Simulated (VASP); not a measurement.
# LiMg12 in VASP: a series of runs, part 2 of 2

VASP 6.6.1.

### 3 Single point, PBE

INCAR reads:

```
SYSTEM = LiMg12
PREC     = Accurate       ! precision mode
ENCUT    = 520            ! plane-wave cutoff, eV
EDIFF    = 1E-6           ! SCF threshold, eV
ISMEAR   = 0              ! smearing method
SIGMA    = 0.15           ! smearing width, eV
LREAL    = .FALSE.        ! projectors in reciprocal space
LASPH    = .TRUE.         ! aspherical terms in the spheres
NELM     = 100            ! most SCF steps
ALGO     = Normal         ! electronic algorithm
ISIF     = 2              ! what is computed and relaxed
LWAVE    = .FALSE.        ! write WAVECAR
LCHARG   = .TRUE.         ! write CHGCAR
GGA      = PE             ! functional
LELF     = .TRUE.         ! ELF
LVHAR    = .TRUE.       
NBANDS   = 26             ! bands
```

KPOINTS reads:

```
regular mesh
0
G
  3 3 1
  0 0 0
```

POSCAR reads:

```
LiMg12
1.0
    6.4200000000      0.0000000000      0.0000000000
    3.2100000000      5.5598830000      0.0000000000
    0.0000000000      0.0000000000     18.2130400000
Mg Li
12 1
Direct
    0.0000000000      0.0000000000      0.0549057159
    0.5000000000      0.0000000000      0.0549057159
   -0.0000000450      0.5000000899      0.0549057159
    0.4999999550      0.5000000899      0.0549057159
   -0.1660075347      0.3339275305      0.1953618396
    0.3322016941      0.3339199764      0.1955148619
   -0.1660110598      0.8321286617      0.1954269029
    0.3337312255      0.8332901969      0.1950455278
    0.0048342935     -0.0023523876      0.3331566833
    0.4983045982     -0.0019032775      0.3336950339
   -0.0000248737      0.4999905574      0.3437609537
    0.4981151620      0.5041073706      0.3334673948
    0.6706845375      0.1662698658      0.4577868933
```

Potentials or basis: VASP PAW PBE potentials, release 64 (Mg, Li_sv).

The run is started by

```sh
$ cat potpaw_PBE.64/Mg/POTCAR potpaw_PBE.64/Li_sv/POTCAR > POTCAR
$ mpirun -np 1 vasp_std > vasp.out
```

OUTCAR:

```text
SYSTEM = LiMg12
   PREC = Accurate
   ENCUT = 520
   EDIFF = 1E-6
   ISMEAR = 0
   LREAL = .FALSE.
   LASPH = .TRUE.
   NELM = 100
   ISIF = 2
   GGA = PE

 ion  position               nearest neighbor table
   1  0.000  0.000  0.055-   8 3.16   5 3.16   7 3.16   4 3.21   3 3.21   2 3.21   2 3.21   3 3.21
                             4 3.21
   2  0.500  0.000  0.055-   8 3.15   7 3.16   6 3.16   3 3.21   4 3.21   1 3.21   1 3.21   4 3.21
                             3 3.21
   3  1.000  0.500  0.055-   5 3.15   7 3.16   6 3.16   2 3.21   1 3.21   4 3.21   4 3.21   1 3.21
                             2 3.21
   4  0.500  0.500  0.055-   8 3.15   5 3.16   6 3.16   1 3.21   2 3.21   3 3.21   3 3.21   2 3.21
                             1 3.21
   5  0.834  0.334  0.195-   9 3.13  12 3.13   3 3.15   1 3.16   4 3.16   7 3.20   6 3.20   8 3.21
                             8 3.21   6 3.22   7 3.22  11 3.27
   6  0.332  0.334  0.196-  12 3.13  10 3.13   3 3.16   4 3.16   2 3.16   5 3.20   7 3.20   8 3.21
                             8 3.21   7 3.22   5 3.22  11 3.27
   7  0.834  0.832  0.195-   9 3.13  10 3.13   3 3.16   1 3.16   2 3.16   5 3.20   6 3.20   8 3.21
                             8 3.21   6 3.22   5 3.22  11 3.27
   8  0.334  0.833  0.195-   9 3.11  12 3.12  10 3.12   2 3.15   4 3.15   1 3.16   7 3.21   5 3.21
                             6 3.21   6 3.21   5 3.21   7 3.21
   9  0.005  0.998  0.333-  13 2.93   8 3.11   7 3.13   5 3.13  12 3.17  10 3.17  11 3.22  11 3.22
                            10 3.25  12 3.25
  10  0.498  0.998  0.334-  13 2.95   8 3.12   6 3.13   7 3.13   9 3.17  12 3.17  11 3.21  11 3.22
                            12 3.25   9 3.25
  11  1.000  0.500  0.344-  12 3.21  10 3.21   9 3.22  10 3.22   9 3.22  12 3.22   6 3.27   7 3.27
                             5 3.27
  12  0.498  0.504  0.333-  13 2.94   8 3.12   6 3.13   5 3.13   9 3.17  10 3.17  11 3.21  11 3.22
                            10 3.25   9 3.25
  13  0.671  0.166  0.458-   9 2.93  12 2.94  10 2.95

  LATTYP: Found a hexagonal cell.
 ALAT       =     6.4199999201
 C/A-ratio  =     2.8369221537

  Lattice vectors:

 A1 = (  -3.2100000000,  -5.5598830000,   0.0000000000)
 A2 = (   6.4200000000,   0.0000000000,   0.0000000000)
 A3 = (   0.0000000000,   0.0000000000,  18.2130400000)

Analysis of symmetry for initial positions (statically):
=====================================================================
 Subroutine PRICEL returns:
 Original cell was already a primitive cell.

 Routine SETGRP: Setting up the symmetry group for a
 hexagonal supercell.

 Subroutine GETGRP returns: Found  1 space group operations
 (whereof  1 operations were pure point group operations)
 out of a pool of 24 trial point group operations.

The static configuration has the point symmetry C_1 .

Analysis of symmetry for dynamics (positions and initial velocities):
=====================================================================
 Subroutine PRICEL returns:
 Original cell was already a primitive cell.

 Routine SETGRP: Setting up the symmetry group for a
 hexagonal supercell.

 Subroutine GETGRP returns: Found  1 space group operations
 (whereof  1 operations were pure point group operations)
 out of a pool of 24 trial point group operations.

The dynamic configuration has the point symmetry C_1 .

 Subroutine INISYM returns: Found  1 space group operations
 (whereof  1 operations are pure point group operations),
[... 85 lines left out ...]
   ions per type =              12   1
   NGX,Y,Z   is equivalent  to a cutoff of  12.43, 12.43, 12.78 a.u.
   NGXF,Y,Z  is equivalent  to a cutoff of  24.86, 24.86, 25.56 a.u.
 SYSTEM =  LiMg12
   PREC   = accura    normal or accurate (medium, high low for compatibility)
   ISTART =      0    job   : 0-new  1-cont  2-samecut
   ICHARG =      2    charge: 1-file 2-atom 10-const
   ISPIN  =      1    spin polarized calculation?
   LNONCOLLINEAR =      F non collinear calculations
   LSORBIT =      F    spin-orbit coupling
   LASPH  =      T    aspherical Exc in radial PAW
   ENCUT  =  520.0 eV  38.22 Ry    6.18 a.u.  11.94 11.94 33.86*2*pi/ulx,y,z
   NELM   =    100;   NELMIN=  2; NELMDL= -5     # of ELM steps
   EDIFF  = 0.1E-05   stopping-criterion for ELM
   LREAL  =      F    real-space projection
   EDIFFG = 0.1E-04   stopping-criterion for IOM
   NSW    =      0    number of steps for IOM
   IBRION =     -1    ionic relax: 0-MD 1-quasi-New 2-CG
   NFREE  =      0    steps in history (QN), initial steepest desc. (CG)
   ISIF   =      2    stress and relaxation
   ISYM   =      2    0-nonsym 1-usesym 2-fastsym
   POTIM  = 0.5000    time-step for ionic-motion
   TEBEG  =    0.0;   TEEND  =   0.0 temperature during run
   PSTRESS=    0.0 pullay stress
   NELECT =      27.0000    total number of electrons
   NUPDOWN=      -1.0000    fix difference up-down
   EMIN   =  10.00;   EMAX   =-10.00  energy-range for DOS
   EFERMI =   0.00;   METHOD = LEGACY
   ISMEAR =     0;   SIGMA  =   0.15  broadening in eV -4-tet -1-fermi 0-gaus
   EFERMI_NEDOS =   21; number of points for ismear=-14 and -15
   IALGO  =     38    algorithm
   IMIX   =      4    mixing-type and parameters
     AMIX     =   0.40;   BMIX     =  1.00
     AMIX_MAG =   1.60;   BMIX_MAG =  1.00
  volume/ion in A,a.u.               =      50.01       337.47
  Fermi-wavevector in a.u.,A,eV,Ry     =   0.566937  1.071356  4.373156  0.321418
  Thomas-Fermi vector in A             =   1.605541
   LORBIT       =      0    0 simple, 1 ext, 2 COOP (PROOUT), +10 PAW based schemes
   GGA     = PE    functional components
   LHFCALC =     F    Hartree Fock is set to
   AEXX    =    0.0000 exact exchange contribution
   IVDW    =     0    specifies the selected vdW correction
   LEPSILON=     F    determine dielectric tensor
   LRPA    =     F    only Hartree local field effects (RPA)
 non-spin polarized calculation
 Gauss-broadening in eV      SIGMA  =   0.15
  energy-cutoff  :      520.00
  volume of cell :      650.10
 maximum number of plane-waves:     17556
   NGX = 23   NGY = 23   NGZ = 67

 number of electron      26.9999997 magnetization

 Free energy of the ion-electron system (eV)
  ---------------------------------------------------
  ext. energy  EPLUGINS =         0.00000000
  ---------------------------------------------------
  free energy    TOTEN  =       -17.02312586 eV

  energy without entropy =      -16.89798274  energy(sigma->0) =      -16.96055430

 E-fermi :  -0.3453     XC(G=0):  -4.7796

 val. band max:       -0.3800196318   @ k =   0.3333   0.3333   0.0000
 cond. band min:      -0.3311543314   @ k =   0.3333   0.0000   0.0000
 fundamental gap:      0.0488653004
 Fermi energy:        -0.3452855840

 k-point     1 :       0.0000    0.0000    0.0000
  band No.  band energies     occupation
      1     -48.7798      2.00000
      2      -6.8559      2.00000
      3      -5.5978      2.00000
      4      -3.6334      2.00000
      5      -2.1778      2.00000
      6      -2.1758      2.00000
[... 129 lines left out ...]
     24       2.7184      0.00000
     25       2.9135      0.00000
 [bands above 25 left out]

------------------------ aborting loop because EDIFF is reached ----------------------------------------

  FORCE on cell =-STRESS in cart. coord.  units (eV):
  Direction    XX          YY          ZZ          XY          YZ          ZX
  --------------------------------------------------------------------------------------
  -------------------------------------------------------------------------------------
  Total       -2.4961728     -2.4979243     -0.2130519     -0.0097342      0.0016561     -0.0132647
  in kB       -6.1517985     -6.1561151     -0.5250648     -0.0239899      0.0040814     -0.0326908
  external PRESSURE =      -4.2776595 kB  Pullay stress =       0.0000000 kB

 VOLUME and BASIS-vectors are now :
 -----------------------------------------------------------------------------
  energy-cutoff  :      520.00
  volume of cell :      650.10
      direct lattice vectors                 reciprocal lattice vectors
     6.420000000  0.000000000  0.000000000     0.155763240 -0.089929950  0.000000000
     3.210000000  5.559883000  0.000000000     0.000000000  0.179859900  0.000000000
     0.000000000  0.000000000 18.213040000     0.000000000  0.000000000  0.054905716

 POSITION                                       TOTAL-FORCE (eV/Angst)
 -----------------------------------------------------------------------------------
      0.00000      0.00000      1.00000        -0.002629      0.000967      0.009849
      3.21000      0.00000      1.00000         0.004079      0.003081      0.010295
      8.02500      2.77994      1.00000         0.001426     -0.000126      0.000313
      4.81500      2.77994      1.00000        -0.001105     -0.004107      0.010099
      6.42614      1.85660      3.55813        -0.000893     -0.000615     -0.001159
      3.20462      1.85656      3.56092         0.001182     -0.000634     -0.001734
      8.02534      4.62654      3.55932         0.000127      0.001165     -0.001433
      4.81742      4.63300      3.55237        -0.000056     -0.000004     -0.001190
      3.23349      5.54680      6.06780        -0.001358      0.000936     -0.005573
      6.40301      5.54930      6.07760         0.001550      0.000612     -0.006293
      8.02481      2.77989      6.26093         0.000315      0.000010     -0.004241
      4.81608      2.80278      6.07346         0.000376     -0.001622     -0.005940
      4.83952      0.92444      8.33769        -0.003014      0.000337     -0.002995
 -----------------------------------------------------------------------------------
    total drift:                               -0.000800      0.000064      0.000057

  FREE ENERGIE OF THE ION-ELECTRON SYSTEM (eV)
  ---------------------------------------------------
  free  energy   TOTEN  =       -17.0231258640 eV

  energy  without entropy=      -16.8979827436  energy(sigma->0) =      -16.96055430
```

Run time: 6.6 min. Hardware: 1 thread of Intel Xeon 8259CL, shared host; peak memory 0.66 GiB.

What came out:

- Free energy: -17.0231 eV
- Largest force: 0.011 eV/Å
- Band gap on the k mesh: zero (an odd number of electrons rules out a gap without spin polarisation)

Forces on the atoms (eV/Å):
```
Mg  -0.003  0.001  0.010
Mg   0.004  0.003  0.010
Mg   0.001  0.000  0.000
Mg  -0.001 -0.004  0.010
Mg  -0.001 -0.001 -0.001
Mg   0.001 -0.001 -0.002
Mg   0.000  0.001 -0.001
Mg   0.000  0.000 -0.001
Mg  -0.001  0.001 -0.006
Mg   0.002  0.001 -0.006
Mg   0.000  0.000 -0.004
Mg   0.000 -0.002 -0.006
Li  -0.003  0.000 -0.003
```

Caveat: the k points lie up to 0.38 Å⁻¹ apart, too coarse for converged energies and pressures of a metal; the cutoff is under 1.25 times the usual one of these potentials, so pressure, stress and relaxed cells hold a basis-set (Pulay) error; there is no dipole correction, which matters where the two faces differ.

### 4 Single point, PBE

INCAR reads:

```
  PREC = Accurate
  ENCUT = 520
  EDIFF = 1E-6
  ISMEAR = 0
  SIGMA = 0.15
  LREAL = False
  LASPH = True
  NELM = 60
  ALGO = Normal
  ISIF = 2
  LWAVE = False
  LCHARG = False
  GGA = PE
  NBANDS = 26
```

KPOINTS reads:

```
Automatic mesh
0
Gamma
  3 3 1
```

POSCAR reads:

```
LiMg12
1.0
    6.4200000000      0.0000000000      0.0000000000
    3.2100000000      5.5598830000      0.0000000000
    0.0000000000      0.0000000000     18.2130400000
Mg Li
12 1
Direct
    0.0000000000      0.0000000000      0.0549057159
    0.5000000000      0.0000000000      0.0549057159
   -0.0000000450      0.5000000899      0.0549057159
    0.4999999550      0.5000000899      0.0549057159
   -0.1660111048      0.3321287516      0.1954269029
    0.3337311806      0.3332902869      0.1950455278
   -0.1660074898      0.8339274406      0.1953618396
    0.3322018948      0.8339198864      0.1955148619
   -0.0000248287     -0.0000095326      0.3437609537
    0.4981152070      0.0041072807      0.3334673948
    0.0048342485      0.4976477023      0.3331566833
    0.4983046432      0.4980966326      0.3336950339
    0.6706844926      0.6662699557      0.4577868933
```

The run is started by

```sh
$ cat potpaw_PBE.64/Mg/POTCAR potpaw_PBE.64/Li_sv/POTCAR > POTCAR
$ mpirun -np 1 vasp_std > vasp.out
```

Wall time 6.3 min (1 thread of Intel Xeon 8259CL, shared host); peak memory 0.64 GiB.

It converged, with:

```yaml
Free_energy: -17.0231 eV
Largest_force: 0.011 eV/Å
Band_gap_on_the_k_mesh: zero (an odd number of electrons rules out a gap without spin polarisation)
```

Forces in eV/Å, atoms in the order of the input:
```
Mg   0.001  0.000  0.000
Mg  -0.001 -0.004  0.010
Mg  -0.003  0.001  0.010
Mg   0.004  0.003  0.010
Mg   0.000  0.001 -0.001
Mg   0.000  0.000 -0.001
Mg  -0.001 -0.001 -0.001
Mg   0.001 -0.001 -0.002
Mg   0.000  0.000 -0.004
Mg   0.000 -0.002 -0.006
Mg  -0.001  0.001 -0.006
Mg   0.002  0.001 -0.006
Li  -0.003  0.000 -0.003
```

Levels at points of the mesh, in eV from the Fermi level:
| k point | band 9 | band 10 | band 11 | band 12 | band 13 | band 14 | band 15 | band 16 | band 17 | band 18 |
| --- | --- | --- | --- | --- | --- | --- | --- | --- | --- | --- |
| (0.00, 0.00, 0.00) | -1.72 | -1.72 | -1.26 | -0.83 | -0.80 | -0.80 | -0.25 | -0.25 | -0.23 | 0.67 |

Caveat: the k points lie up to 0.38 Å⁻¹ apart, too coarse for converged energies and pressures of a metal; the cutoff is under 1.25 times the usual one of these potentials, so pressure, stress and relaxed cells hold a basis-set (Pulay) error; there is no dipole correction, which matters where the two faces differ.

The gap in the log of VASP goes by the Fermi energy; the results here count the filled bands.